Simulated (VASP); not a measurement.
# TiO2 (R-3m) in VASP: notebook, part 2 of 2

VASP 6.6.1.

## (4) Single point, r2SCAN

This run uses another cell than the first one, of 17.71 Å³/atom.

The input, POSCAR:

```
TiO2
1.0
    1.4872816960      0.8586824875      6.9346869804
   -1.4872816960      0.8586824875      6.9346869804
    0.0000000000     -1.7173649751      6.9346869804
Ti O
1 2
Direct
    0.0000000000      0.0000000000      0.0000000000
    0.3795330000      0.3795330000      0.3795330000
    0.6204670000      0.6204670000      0.6204670000
```

The input, INCAR.step1:

```
ALGO = Normal
EDIFF = 1E-4
ENCUT = 520
GGA = PE
ISMEAR = -1
LASPH = T
LCHARG = F
LREAL = F
LWAVE = T
NBANDS = 19
NELM = 80
PREC = Accurate
SIGMA = 0.05
```

The input, INCAR.step2:

```
ALGO = Normal
EDIFF = 1E-7
ENCUT = 520
ISIF = 2
ISMEAR = -1
ISTART = 1
LASPH = T
LCHARG = F
LMIXTAU = T
LREAL = F
LWAVE = F
METAGGA = R2SCAN
NBANDS = 19
NELM = 80
PREC = Accurate
SIGMA = 0.05
```

The input, KPOINTS:

```
k-points
0
Gamma
  10 10 10
```

Potentials or basis: VASP PAW PBE potentials, release 64 (Ti_sv, O).

Launch:

```
$ cat potpaw_PBE.64/Ti_sv/POTCAR potpaw_PBE.64/O/POTCAR > POTCAR
$ cp INCAR.step1 INCAR
$ mpirun -np 1 vasp_std > vasp.out
$ cp INCAR.step2 INCAR
$ mpirun -np 1 vasp_std > vasp.out
```

OUTCAR:

```text
EDIFF = 1E-7
   ENCUT = 520
   ISIF = 2
   ISMEAR = -1
   ISTART = 1
   LASPH = T
   LREAL = F
   METAGGA = R2SCAN
   NELM = 80
   PREC = Accurate

 ion  position               nearest neighbor table
   1  0.000  0.000  0.000-   3 1.97   2 1.97   3 1.97   3 1.97   2 1.97   2 1.97
   2  0.380  0.380  0.380-   1 1.97   1 1.97   1 1.97
   3  0.620  0.620  0.620-   1 1.97   1 1.97   1 1.97

  LATTYP: Found a trigonal (rhomboedric) cell.
[... 723 lines left out ...]

  FORCE on cell =-STRESS in cart. coord.  units (eV):
  Direction    XX          YY          ZZ          XY          YZ          ZX
  --------------------------------------------------------------------------------------
  -------------------------------------------------------------------------------------
  Total        0.1243136      0.1243136     -0.1680525      0.0000000      0.0000000      0.0000000
  in kB        3.7482231      3.7482231     -5.0670072      0.0000000      0.0000000      0.0000000
  external PRESSURE =       0.8098130 kB  Pullay stress =       0.0000000 kB

 VOLUME and BASIS-vectors are now :
 -----------------------------------------------------------------------------
  energy-cutoff  :      520.00
  volume of cell :       53.14
      direct lattice vectors                 reciprocal lattice vectors
     1.487281696  0.858682487  6.934686980     0.336183792  0.194095803  0.048067538
    -1.487281696  0.858682487  6.934686980    -0.336183792  0.194095803  0.048067538
     0.000000000 -1.717364975  6.934686980     0.000000000 -0.388191605  0.048067538

 POSITION                                       TOTAL-FORCE (eV/Angst)
 -----------------------------------------------------------------------------------
      0.00000      0.00000      0.00000         0.000000     -0.000000     -0.000000
      0.00000     -0.00000      7.89583         0.000000      0.000000     -0.051320
      0.00000     -0.00000     12.90823         0.000000     -0.000000      0.051320
 -----------------------------------------------------------------------------------
    total drift:                                0.000000     -0.000000     -0.000000

  FREE ENERGIE OF THE ION-ELECTRON SYSTEM (eV)
  ---------------------------------------------------
  free  energy   TOTEN  =       -34.3796186453 eV

  energy  without entropy=      -34.3796186453  energy(sigma->0) =      -34.37961865
```

OUTCAR.step1:

```text
EDIFF = 1E-4
   ENCUT = 520
   GGA = PE
   ISMEAR = -1
   LASPH = T
[... 753 lines left out ...]
      0.00000      0.00000      0.00000         0.000000      0.000000      0.000000
      0.00000     -0.00000      7.89583         0.000000     -0.000000      0.258777
      0.00000     -0.00000     12.90823         0.000000      0.000000     -0.258777
 -----------------------------------------------------------------------------------
    total drift:                                0.000000     -0.000000     -0.000000

  FREE ENERGIE OF THE ION-ELECTRON SYSTEM (eV)
  ---------------------------------------------------
  free  energy   TOTEN  =       -26.4884478350 eV

  energy  without entropy=      -26.4884478350  energy(sigma->0) =      -26.48844784
```

Wall time 34 min (1 thread of Intel Xeon 6975P-C (Granite Rapids), shared host); peak memory 0.49 GiB.

What came out:

```
Free energy            : -34.3796 eV
Pressure               : 0.1 GPa
Largest force          : 0.051 eV/Å
Band gap on the k mesh : 3.16 eV (least direct gap 3.36 eV)
```

Forces on the atoms (eV/Å):
```
Ti   0.000  0.000  0.000
O    0.000  0.000 -0.051
O    0.000  0.000  0.051
```

Caveat: the PAW data sets were made with another functional, which shifts forces and pressure a little. A k mesh can miss the band edges.

## (5) Single point, r2SCAN

This run uses another cell than the first one, of 18.07 Å³/atom.

The input, POSCAR:

```
TiO2
1.0
    1.4973312015      0.8644845722      6.9815443949
   -1.4973312015      0.8644845722      6.9815443949
    0.0000000000     -1.7289691445      6.9815443949
Ti O
1 2
Direct
    0.0000000000      0.0000000000      0.0000000000
    0.3795330000      0.3795330000      0.3795330000
    0.6204670000      0.6204670000      0.6204670000
```

The input, INCAR.step1:

```
SYSTEM = TiO2
PREC = Accurate ; ENCUT = 520
ISMEAR = -1 ; SIGMA = 0.05
LREAL = .False. ; LASPH = .True.
NELM = 60 ; NBANDS = 19
GGA = PE ; ALGO = Normal
EDIFF = 1E-4 ; LWAVE = .True.
LCHARG = .False.
```

The input, INCAR.step2:

```
SYSTEM = TiO2
PREC = Accurate ; ENCUT = 520
EDIFF = 1E-6 ; ISMEAR = -1
SIGMA = 0.05 ; LREAL = .False.
LASPH = .True. ; NELM = 60
ALGO = Normal ; ISIF = 2
LWAVE = .False. ; LCHARG = .False.
METAGGA = R2SCAN ; LMIXTAU = .True.
NBANDS = 19 ; ISTART = 1
```

The input, KPOINTS:

```
regular mesh
0
Gamma
  10 10 10
  0 0 0
```

Potentials or basis: VASP PAW PBE potentials, release 64 (Ti_sv, O).

Launch:

```
$ cat potpaw_PBE.64/Ti_sv/POTCAR potpaw_PBE.64/O/POTCAR > POTCAR
$ cp INCAR.step1 INCAR
$ mpirun -np 1 vasp_std > vasp.out
$ cp INCAR.step2 INCAR
$ mpirun -np 1 vasp_std > vasp.out
```

OUTCAR:

```text
SYSTEM = TiO2
   PREC = Accurate
   ENCUT = 520
   EDIFF = 1E-6
   ISMEAR = -1
   LREAL = .False.
   LASPH = .True.
   NELM = 60
   ISIF = 2
   METAGGA = R2SCAN
   ISTART = 1

 ion  position               nearest neighbor table
   1  0.000  0.000  0.000-   3 1.98   2 1.98   3 1.98   3 1.98   2 1.98   2 1.98
   2  0.380  0.380  0.380-   1 1.98   1 1.98   1 1.98
   3  0.620  0.620  0.620-   1 1.98   1 1.98   1 1.98

  LATTYP: Found a trigonal (rhomboedric) cell.
 ALAT       =     7.1924471802
 COS(alpha) =     0.9133213014

  Lattice vectors:

 A1 = (   1.4973312015,   0.8644845722,   6.9815443949)
 A2 = (  -1.4973312015,   0.8644845722,   6.9815443949)
 A3 = (   0.0000000000,  -1.7289691445,   6.9815443949)

Analysis of symmetry for initial positions (statically):
=====================================================================
 Subroutine PRICEL returns:
 Original cell was already a primitive cell.

 Routine SETGRP: Setting up the symmetry group for a
 trigonal (rhombohedral) supercell.

 Subroutine GETGRP returns: Found 12 space group operations
 (whereof 12 operations were pure point group operations)
 out of a pool of 12 trial point group operations.

The static configuration has the point symmetry D_3d.

Analysis of symmetry for dynamics (positions and initial velocities):
=====================================================================
 Subroutine PRICEL returns:
 Original cell was already a primitive cell.

 Routine SETGRP: Setting up the symmetry group for a
 trigonal (rhombohedral) supercell.

 Subroutine GETGRP returns: Found 12 space group operations
 (whereof 12 operations were pure point group operations)
 out of a pool of 12 trial point group operations.

The dynamic configuration has the point symmetry D_3d.

[... 114 lines left out ...]
   EFERMI =   0.00;   METHOD = LEGACY
   ISMEAR =    -1;   SIGMA  =   0.05  broadening in eV -4-tet -1-fermi 0-gaus
   EFERMI_NEDOS =   21; number of points for ismear=-14 and -15
   IALGO  =     38    algorithm
   IMIX   =      4    mixing-type and parameters
     AMIX     =   0.40;   BMIX     =  1.00
     AMIX_MAG =   1.60;   BMIX_MAG =  1.00
  volume/ion in A,a.u.               =      18.07       121.97
  Fermi-wavevector in a.u.,A,eV,Ry     =   1.247630  2.357680 21.178579  1.556582
  Thomas-Fermi vector in A             =   2.381754
   LORBIT       =      0    0 simple, 1 ext, 2 COOP (PROOUT), +10 PAW based schemes
   METAGGA = R2SCAN    functional components
   LHFCALC =     F    Hartree Fock is set to
   AEXX    =    0.0000 exact exchange contribution
   IVDW    =     0    specifies the selected vdW correction
   LEPSILON=     F    determine dielectric tensor
   LRPA    =     F    only Hartree local field effects (RPA)
 non-spin polarized calculation
  energy-cutoff  :      520.00
  volume of cell :       54.22
 maximum number of plane-waves:      1507
 NGX is ok and might be reduce to    54

 number of electron      24.0000006 magnetization

 Free energy of the ion-electron system (eV)
  ---------------------------------------------------
  ext. energy  EPLUGINS =         0.00000000
  ---------------------------------------------------
  free energy    TOTEN  =       -34.37202170 eV

  energy without entropy =      -34.37202170  energy(sigma->0) =      -34.37202170

 E-fermi :  -0.2445     XC(G=0):  -7.9017

 val. band max:       -1.4785532108   @ k =  -0.2000   0.1000   0.0000
 cond. band min:       1.6074608946   @ k =   0.0000   0.0000   0.0000
 fundamental gap:      3.0860141054
 Fermi energy:        -0.2444948187

 k-point     1 :       0.0000    0.0000    0.0000
  band No.  band energies     occupation
      1     -60.0581      2.00000
      2     -35.2639      2.00000
      3     -34.9959      2.00000
      4     -34.9959      2.00000
      5     -19.8697      2.00000
      6     -18.1410      2.00000
[... 505 lines left out ...]
      6     -18.5177      2.00000
[... 11 lines left out ...]
     18       9.7255      0.00000
     19      11.5586      0.00000

 [... further k-points ...]

------------------------ aborting loop because EDIFF is reached ----------------------------------------

  FORCE on cell =-STRESS in cart. coord.  units (eV):
  Direction    XX          YY          ZZ          XY          YZ          ZX
  --------------------------------------------------------------------------------------
  -------------------------------------------------------------------------------------
  Total       -0.9494391     -0.9494391     -0.7568529      0.0000000      0.0000000      0.0000000
  in kB      -28.0543245    -28.0543245    -22.3637267      0.0000000      0.0000000      0.0000000
  external PRESSURE =     -26.1574586 kB  Pullay stress =       0.0000000 kB

 VOLUME and BASIS-vectors are now :
 -----------------------------------------------------------------------------
  energy-cutoff  :      520.00
  volume of cell :       54.22
      direct lattice vectors                 reciprocal lattice vectors
     1.497331201  0.864484572  6.981544395     0.333927457  0.192793107  0.047744928
    -1.497331201  0.864484572  6.981544395    -0.333927457  0.192793107  0.047744928
     0.000000000 -1.728969144  6.981544395     0.000000000 -0.385586214  0.047744928

 POSITION                                       TOTAL-FORCE (eV/Angst)
 -----------------------------------------------------------------------------------
      0.00000      0.00000      0.00000        -0.000000     -0.000000     -0.000000
      0.00000     -0.00000      7.94918         0.000000      0.000000     -0.356130
      0.00000     -0.00000     12.99545         0.000000     -0.000000      0.356130
 -----------------------------------------------------------------------------------
    total drift:                                0.000000     -0.000000     -0.000000

  FREE ENERGIE OF THE ION-ELECTRON SYSTEM (eV)
  ---------------------------------------------------
  free  energy   TOTEN  =       -34.3720216968 eV

  energy  without entropy=      -34.3720216968  energy(sigma->0) =      -34.37202170
```

OUTCAR.step1:

```text
SYSTEM = TiO2
   PREC = Accurate
   ENCUT = 520
   ISMEAR = -1
   LREAL = .False.
   LASPH = .True.
   NELM = 60
[... 752 lines left out ...]
      0.00000      0.00000      0.00000         0.000000     -0.000000      0.000000
      0.00000     -0.00000      7.94918        -0.000000      0.000000     -0.041127
      0.00000     -0.00000     12.99545        -0.000000     -0.000000      0.041127
 -----------------------------------------------------------------------------------
    total drift:                                0.000000     -0.000000     -0.000000

  FREE ENERGIE OF THE ION-ELECTRON SYSTEM (eV)
  ---------------------------------------------------
  free  energy   TOTEN  =       -26.4963138054 eV

  energy  without entropy=      -26.4963138054  energy(sigma->0) =      -26.49631381
```

OSZICAR.step1:

```text
N       E                     dE             d eps       ncg     rms          rms(c)
DAV:   1     0.267979753266E+03    0.26798E+03   -0.12568E+04  4408   0.131E+03
DAV:   2    -0.743558081964E+01   -0.27542E+03   -0.26306E+03  5219   0.376E+02
DAV:   3    -0.336085394218E+02   -0.26173E+02   -0.25964E+02  5221   0.126E+02
DAV:   4    -0.348857215956E+02   -0.12772E+01   -0.12752E+01  6597   0.247E+01
DAV:   5    -0.349080992650E+02   -0.22378E-01   -0.22376E-01  5135   0.315E+00    0.218E+01
DAV:   6    -0.273449502078E+02    0.75631E+01   -0.43673E+01  5312   0.760E+01    0.993E+00
DAV:   7    -0.267092265333E+02    0.63572E+00   -0.12313E+01  4844   0.314E+01    0.697E+00
DAV:   8    -0.265034759164E+02    0.20575E+00   -0.81354E-01  4748   0.101E+01    0.282E+00
DAV:   9    -0.265512329232E+02   -0.47757E-01   -0.50746E-01  5547   0.697E+00    0.222E+00
DAV:  10    -0.265009861284E+02    0.50247E-01   -0.22001E-01  4990   0.471E+00    0.734E-01
DAV:  11    -0.264962866185E+02    0.46995E-02   -0.22728E-02  4946   0.179E+00    0.161E-01
DAV:  12    -0.264963221419E+02   -0.35523E-04   -0.15292E-03  5092   0.434E-01    0.107E-01
DAV:  13    -0.264963138054E+02    0.83365E-05   -0.46057E-04  4507   0.180E-01
   1 F= -.26496314E+02 E0= -.26496314E+02  d E =-.312475E-10
```

Run time: 28 min. Hardware: 1 thread of Intel Xeon 6975P-C (Granite Rapids), shared host; peak memory 0.49 GiB.

Results:

* Free energy: -34.3720 eV
* Pressure: -2.6 GPa
* Largest force: 0.356 eV/Å
* Band gap on the k mesh: 3.09 eV (least direct gap 3.30 eV)

Forces on the atoms (eV/Å):
```
Ti   0.000  0.000  0.000
O    0.000  0.000 -0.356
O    0.000  0.000  0.356
```

Levels at points of the mesh, in eV from the valence-band top:
```tsv
k point	band 8	band 9	band 10	band 11	band 12	band 13	band 14	band 15	band 16	band 17
(0.00, 0.00, 0.00)	-3.71	-3.66	-0.61	-0.21	-0.21	3.09	3.09	4.80	7.22	7.22
(0.50, 0.00, 0.00)	-2.86	-2.60	-1.69	-1.26	-0.66	3.32	4.13	4.20	6.62	7.09
(0.50, 0.50, 0.00)	-2.86	-2.60	-1.69	-1.26	-0.66	3.32	4.13	4.20	6.61	7.09
(0.50, 0.50, 0.50)	-3.71	-3.64	-0.66	-0.21	-0.21	3.09	3.09	4.81	7.22	7.22
```

Caveat: the PAW data sets were made with another functional, which shifts forces and pressure a little. A k mesh can miss the band edges.

## (6) Single point, r2SCAN

This run uses another cell than the first one, of 18.44 Å³/atom.

The input, POSCAR:

```
TiO2
1.0
    1.5072475912      0.8702098024      7.0277811357
   -1.5072475912      0.8702098024      7.0277811357
    0.0000000000     -1.7404196050      7.0277811357
Ti O
1 2
Direct
    0.0000000000      0.0000000000      0.0000000000
    0.3795330000      0.3795330000      0.3795330000
    0.6204670000      0.6204670000      0.6204670000
```

The input, INCAR.step1:

```
SYSTEM = TiO2
PREC = Accurate ; ENCUT = 520
ISMEAR = -1 ; SIGMA = 0.05
LREAL = .FALSE. ; LASPH = .TRUE.
NELM = 80 ; NBANDS = 19
GGA = PE ; ALGO = Normal
EDIFF = 1E-4 ; LWAVE = .TRUE.
LCHARG = .FALSE.
```

The input, INCAR.step2:

```
SYSTEM = TiO2
PREC = Accurate ; ENCUT = 520
EDIFF = 1E-6 ; ISMEAR = -1
SIGMA = 0.05 ; LREAL = .FALSE.
LASPH = .TRUE. ; NELM = 80
ALGO = Normal ; ISIF = 2
LWAVE = .FALSE. ; LCHARG = .FALSE.
METAGGA = R2SCAN ; LMIXTAU = .TRUE.
NBANDS = 19 ; ISTART = 1
```

The input, KPOINTS:

```
Automatic mesh
0
G
  10 10 10
  0 0 0
```

Potentials or basis: VASP PAW PBE potentials, release 64 (Ti_sv, O).

Launch:

```
$ cat potpaw_PBE.64/Ti_sv/POTCAR potpaw_PBE.64/O/POTCAR > POTCAR
$ cp INCAR.step1 INCAR
$ mpirun -np 1 vasp_std > vasp.out
$ cp INCAR.step2 INCAR
$ mpirun -np 1 vasp_std > vasp.out
```

It took 30 min on 1 thread of Intel Xeon 6975P-C (Granite Rapids), shared host; peak memory 0.5 GiB.

Results (log left out):

```yaml
Free_energy: -34.3471 eV
Pressure: -5.0 GPa
Largest_force: 0.637 eV/Å
Band_gap_on_the_k_mesh: 3.02 eV (least direct gap 3.24 eV)
```

Forces in eV/Å, atoms in the order of the input:
```
Ti   0.000  0.000  0.000
O    0.000  0.000 -0.637
O    0.000  0.000  0.637
```

Stress tensor (GPa, compression positive):
```
-5.66  0.00  0.00
 0.00 -5.66  0.00
 0.00  0.00 -3.78
```

Levels at points of the mesh, in eV from the valence-band top:
```tsv
k point	band 9	band 10	band 11	band 12	band 13	band 14	band 15	band 16
(0.00, 0.00, 0.00)	-3.59	-0.58	-0.22	-0.22	3.02	3.02	4.67	7.04
(0.50, 0.00, 0.00)	-2.58	-1.65	-1.26	-0.65	3.24	4.03	4.09	6.43
(0.50, 0.50, 0.00)	-2.58	-1.66	-1.26	-0.64	3.24	4.03	4.09	6.42
(0.50, 0.50, 0.50)	-3.57	-0.63	-0.22	-0.22	3.02	3.02	4.69	7.04
```

Caveat: the cell stands under tension; the PAW data sets were made with another functional, which shifts forces and pressure a little. A k mesh can miss the band edges.

## (7) The runs side by side

| cell | gap on the mesh (eV) | pressure (GPa) | largest force (eV/Å) |
| --- | --- | --- | --- |
| a = 7.046 Å, angles 24.0°, 3 atoms | 3.30 | 6.4 | 0.64 |
| a = 7.095 Å, angles 24.0°, 3 atoms | 3.23 | 3.1 | 0.28 |
| a = 7.144 Å, angles 24.0°, 3 atoms | 3.16 | 0.1 | 0.05 |
| a = 7.192 Å, angles 24.0°, 3 atoms | 3.09 | -2.6 | 0.36 |
| a = 7.240 Å, angles 24.0°, 3 atoms | 3.02 | -5.0 | 0.64 |

Alike in all rows: task single point; level r2SCAN; potentials or basis VASP PAW PBE potentials, release 64 (Ti_sv, O); no spin polarisation; k mesh 10 × 10 × 10; cutoff (eV) 520; smearing fermi-dirac 0.05 eV.

Caveats: the PAW data sets were made with another functional, which shifts forces and pressure a little; the cell stands under pressure (at least some runs); the cell stands under tension (at least some runs).

Absolute energies hang on the potentials; compare differences alone.
